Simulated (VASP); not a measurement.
# Fe (P6/mmm) in VASP: notebook, part 2 of 2

VASP 6.6.1. Earlier steps stand in the parts before.

## Step 3: Single point, revPBE (10.16 Å³/atom)

This run uses another cell than the first one, of 10.16 Å³/atom.

File INCAR:

```
SYSTEM = Fe
PREC = Accurate ; ENCUT = 520
EDIFF = 1E-6 ; ISMEAR = -1
SIGMA = 0.1 ; LREAL = .FALSE.
LASPH = .TRUE. ; NELM = 100
ALGO = Normal ; ISIF = 2
LWAVE = .FALSE. ; LCHARG = .FALSE.
GGA = RE ; NBANDS = 19
```

File KPOINTS:

```
Automatic mesh
0
G
  11 11 14
  0 0 0
```

File POSCAR:

```
Fe
1.0
    3.8262617059      0.0000000000      0.0000000000
   -1.9131308529      3.3136398388      0.0000000000
    0.0000000000      0.0000000000      2.4049412457
Fe
3
Direct
    0.0000000000      0.0000000000      0.0000000000
    0.3333333333      0.6666666667      0.5000000000
    0.6666666667      0.3333333333      0.5000000000
```

Potentials or basis: VASP PAW PBE potentials, release 64 (Fe).

Launch:

```bash
$ cat potpaw_PBE.64/Fe/POTCAR > POTCAR
$ mpirun -np 1 vasp_std > vasp.out
```

OUTCAR:

```text
SYSTEM = Fe
   PREC = Accurate
   ENCUT = 520
   EDIFF = 1E-6
   ISMEAR = -1
   LREAL = .FALSE.
   LASPH = .TRUE.
   NELM = 100
   ISIF = 2
   GGA = RE

 ion  position               nearest neighbor table
   1  0.000  0.000  0.000-   2 2.52   3 2.52   2 2.52   3 2.52   2 2.52   2 2.52   3 2.52   3 2.52
                             3 2.52   3 2.52   2 2.52   2 2.52
   2  0.333  0.667  0.500-   3 2.21   3 2.21   3 2.21   1 2.52   1 2.52   1 2.52   1 2.52   1 2.52
                             1 2.52
   3  0.667  0.333  0.500-   2 2.21   2 2.21   2 2.21   1 2.52   1 2.52   1 2.52   1 2.52   1 2.52
                             1 2.52

  LATTYP: Found a hexagonal cell.
 ALAT       =     3.8262617059
 C/A-ratio  =     0.6285354820

  Lattice vectors:

 A1 = (   3.8262617059,   0.0000000000,   0.0000000000)
 A2 = (  -1.9131308529,   3.3136398388,   0.0000000000)
 A3 = (   0.0000000000,   0.0000000000,   2.4049412457)

Analysis of symmetry for initial positions (statically):
=====================================================================
 Subroutine PRICEL returns:
 Original cell was already a primitive cell.

 Routine SETGRP: Setting up the symmetry group for a
 hexagonal supercell.

[... 168 lines left out ...]

 val. band max:        7.1475195151   @ k =   0.1818   0.0909   0.5000
 cond. band min:       7.1622308374   @ k =   0.1818   0.0909   0.0714
 fundamental gap:      0.0147113223
 Fermi energy:         7.1598514330

 k-point     1 :       0.0000    0.0000    0.0000
  band No.  band energies     occupation
      1      -1.8831      2.00000
      2       2.6390      2.00000
      3       4.2357      2.00000
      4       4.2357      2.00000
      5       4.2703      2.00000
      6       4.2703      2.00000
[... 505 lines left out ...]
      6       4.8322      2.00000
[... 11 lines left out ...]
     18      11.3841      0.00000
     19      16.9703      0.00000

 [... further k-points ...]

------------------------ aborting loop because EDIFF is reached ----------------------------------------

  FORCE on cell =-STRESS in cart. coord.  units (eV):
  Direction    XX          YY          ZZ          XY          YZ          ZX
  --------------------------------------------------------------------------------------
  -------------------------------------------------------------------------------------
  Total        2.1741380      2.1741380      1.9178693      0.0000000     -0.0000000      0.0000000
  in kB      114.2386963    114.2386963    100.7732223      0.0000000     -0.0000000      0.0000000
  external PRESSURE =     109.7502050 kB  Pullay stress =       0.0000000 kB

 VOLUME and BASIS-vectors are now :
 -----------------------------------------------------------------------------
  energy-cutoff  :      520.00
  volume of cell :       30.49
      direct lattice vectors                 reciprocal lattice vectors
     3.826261706  0.000000000  0.000000000     0.261351700  0.150891474  0.000000000
    -1.913130853  3.313639839  0.000000000     0.000000000  0.301782948  0.000000000
     0.000000000  0.000000000  2.404941246     0.000000000  0.000000000  0.415810574

 POSITION                                       TOTAL-FORCE (eV/Angst)
 -----------------------------------------------------------------------------------
      0.00000      0.00000      0.00000         0.000000      0.000000      0.000000
     -0.00000      2.20909      1.20247        -0.000000      0.000000      0.000000
      1.91313      1.10455      1.20247         0.000000     -0.000000     -0.000000
 -----------------------------------------------------------------------------------
    total drift:                               -0.000000      0.000000     -0.000000

  FREE ENERGIE OF THE ION-ELECTRON SYSTEM (eV)
  ---------------------------------------------------
  free  energy   TOTEN  =       -22.6864739966 eV

  energy  without entropy=      -22.5131939695  energy(sigma->0) =      -22.59983398
```

OSZICAR:

```text
N       E                     dE             d eps       ncg     rms          rms(c)
DAV:   1     0.157578175353E+03    0.15758E+03   -0.11079E+04  4976   0.171E+03
DAV:   2    -0.192201493355E+02   -0.17680E+03   -0.16824E+03  4882   0.319E+02
DAV:   3    -0.268511897914E+02   -0.76310E+01   -0.70251E+01  5120   0.935E+01
DAV:   4    -0.269589130156E+02   -0.10772E+00   -0.10707E+00  5302   0.114E+01
DAV:   5    -0.269599146818E+02   -0.10017E-02   -0.10016E-02  5340   0.947E-01    0.208E+01
DAV:   6    -0.250550045645E+02    0.19049E+01   -0.38924E+01  5122   0.940E+01    0.227E+01
DAV:   7    -0.308309065599E+02   -0.57759E+01   -0.59304E+01  6029   0.148E+02    0.411E+01
DAV:   8    -0.227568550674E+02    0.80741E+01   -0.44853E+01  6322   0.624E+01    0.338E+00
DAV:   9    -0.227189699089E+02    0.37885E-01   -0.54082E-01  5152   0.934E+00    0.192E+00
DAV:  10    -0.226895795989E+02    0.29390E-01   -0.60213E-02  5528   0.360E+00    0.102E+00
DAV:  11    -0.226865043480E+02    0.30753E-02   -0.59798E-03  6109   0.907E-01    0.330E-01
DAV:  12    -0.226864774376E+02    0.26910E-04   -0.62643E-04  5111   0.412E-01    0.192E-01
DAV:  13    -0.226864746658E+02    0.27718E-05   -0.11710E-04  5359   0.153E-01    0.629E-02
DAV:  14    -0.226864746649E+02    0.91882E-09   -0.24768E-05  5097   0.713E-02    0.130E-02
DAV:  15    -0.226864739966E+02    0.66832E-06   -0.20088E-06  3703   0.219E-02
   1 F= -.22686474E+02 E0= -.22599834E+02  d E =-.173280E+00
```

Wall time 95 s (1 thread of Intel Xeon 8259CL, shared host); peak memory 0.18 GiB.

What came out:

- Free energy: -22.6865 eV
- Pressure: 11.0 GPa
- Band gap on the k mesh: zero (bands 12 and 13 overlap by 1.53 eV)

Levels at points of the mesh, in eV from the Fermi level:
| k point | band 10 | band 11 | band 12 | band 13 | band 14 | band 15 |
| --- | --- | --- | --- | --- | --- | --- |
| (0.00, 0.00, 0.00) | -1.37 | -0.88 | -0.88 | -0.80 | -0.80 | 0.98 |
| (0.00, 0.00, 0.50) | -1.34 | 0.43 | 0.43 | 0.79 | 0.79 | 1.44 |

Caveat: the cell stands under pressure; the PAW data sets were made with another functional, which shifts forces and pressure a little; the run has no spin polarisation.
